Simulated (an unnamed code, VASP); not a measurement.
One calculation of Ga2Sb2CO, two programs

```
Sb Ga O C
1.0
     4.33438    0.00000    0.00000
    -2.16719    3.75368    0.00000
     0.00000    0.00000   23.61974
Sb Ga O C
2 2 1 1
Direct
  0.00000 0.00000 0.16935
  0.33333 0.66667 0.32597
  0.33333 0.66667 0.20681
  0.66667 0.33333 0.35859
  0.88889 0.77778 0.50253
  0.88889 0.77778 0.55122
```

Alike in both runs: task single point; functional PBE; dispersion D3(BJ); k mesh 6 × 6 × 1; occupations gaussian, width 0.1 eV; no spin polarisation.

|  | VASP | unnamed code |
| --- | --- | --- |
| version | VASP 6.6.1 | unnamed code |
| potentials or method | VASP PAW PBE potentials, release 64 (Sb_d_GW, Ga_d, O, C) | scalar-relativistic, plane waves, PAW |
| plane-wave cutoff (eV) | 520 | 420 |
| valence electrons in the cell | 66 | 66 |

The unnamed code gave:

| Property | Result |
| --- | --- |
| gap on the k mesh at the Fermi level (eV) | 0.04 |
| least direct gap on the mesh (eV) | 0.15 |
| rms of the force components (eV/Å) | 0.502 |

Question: Estimate VASP's values.

Answer: gap on the k mesh at the Fermi level (eV): 0.04; least direct gap on the mesh (eV): 0.14; rms of the force components (eV/Å): 0.234.

One of these differences is far larger than is usual between the two programs; its cause wasn't traced.

Neither program's run includes spin-orbit coupling. Noted on VASP's run: the standard files for N, O and F lose accuracy on very short bonds.

Time and hardware:

- unnamed code: 24 s of wall time on 1 thread of an Arm Neoverse V1, started by `dft run input.yaml --threads 1 --pin off --max-ram 3072MiB --backend cpu --events-out ev --progress --plain --runs-dir out`.

Each time is that of a single run on a host shared with other jobs, which can slow it. A run may also have computed things that aren't shown. The unnamed code was a development build. These times show the scale of the cost.
